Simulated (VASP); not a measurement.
A run of VASP 6.6.1:

File INCAR:

```
SYSTEM = MgB2
PREC     = Accurate       ! precision mode
ENCUT    = 600            ! plane-wave cutoff, eV
EDIFF    = 1E-6           ! SCF threshold, eV
ISMEAR   = -1             ! smearing method
SIGMA    = 0.15           ! smearing width, eV
LREAL    = .FALSE.        ! projectors in reciprocal space
LASPH    = .TRUE.         ! aspherical terms in the spheres
NELM     = 120            ! most SCF steps
ALGO     = Normal         ! electronic algorithm
ISIF     = 2              ! what is computed and relaxed
LWAVE    = .FALSE.        ! write WAVECAR
LCHARG   = .FALSE.        ! write CHGCAR
NBANDS   = 11             ! bands
GGA_COMPAT= .FALSE.
```

The input KPOINTS:

```
regular mesh
0
G
  8 8 6
  0 0 0
```

Contents of POSCAR:

```
MgB2
1.0
    3.0850000000      0.0000000000      0.0000000000
   -1.5425000000      2.6716883707      0.0000000000
    0.0000000000      0.0000000000      3.5230000000
Mg B
1 2
Direct
    0.0000000000      0.0000000000      0.0000000000
    0.3333330000      0.6666670000      0.5000000000
    0.6666670000      0.3333330000      0.5000000000
```

Potentials or basis: VASP PAW LDA potentials, release 64 (Mg, B).

Launch:

```console
$ cat potpaw_LDA.64/Mg/POTCAR potpaw_LDA.64/B/POTCAR > POTCAR
$ mpirun -np 1 vasp_std > vasp.out
```

Hardware: 1 thread of Intel(R) Xeon(R) Processor (Emerald Rapids), on a shared host.

**Question.** Estimate the wall time of this run.

**Answer.** It took 9.2 s on 1 thread of Intel(R) Xeon(R) Processor (Emerald Rapids), on a shared host, peak memory 0.15 GiB. Counts: scf iterations 13, k points 40.
